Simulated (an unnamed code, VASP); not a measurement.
# Two plane-wave programs on KTaO3

```
CELL_PARAMETERS angstrom
3.78889 0.00000 0.00000
0.00000 3.98830 0.00000
0.00000 0.00000 3.98830
ATOMIC_POSITIONS crystal
K 0.50000 0.50000 0.50000
Ta 0.00000 0.00000 0.00000
O 0.50000 0.00000 0.00000
O 0.00000 0.50000 0.00000
O 0.00000 0.00000 0.50000
```

Change from the starting cell: strain -0.0500 x Voigt [1, 0, 0, 0, 0, 0], atoms carried along.

Alike in both runs: task single point; functional PBEsol; k mesh 8 × 8 × 8; occupations gaussian, width 0.05 eV; no spin polarisation.

```csv
,VASP,unnamed code
version,VASP 6.6.1,unnamed code
potentials or method,"VASP PAW PBE potentials, release 64 (K_sv, Ta_sv_GW, O)","scalar-relativistic, plane waves, PAW"
plane-wave cutoff (eV),700,420
valence electrons in the cell,40,40
```

The unnamed code gave:

| Item | Value |
| --- | --- |
| gap on the k mesh at the Fermi level (eV) | 2.14 |
| least direct gap on the mesh (eV) | 2.68 |
| pressure (GPa) | 12.3 |
| traceless stress, the component that is largest in VASP (GPa) | 16.76 |

Q: Estimate VASP's values.

A: gap on the k mesh at the Fermi level (eV): 2.13; least direct gap on the mesh (eV): 2.68; pressure (GPa): 12.6; traceless stress, the component that is largest in VASP (GPa): 17.01.

VASP's potentials were made for PBE, not for PBEsol.

Spin-orbit coupling is off throughout.
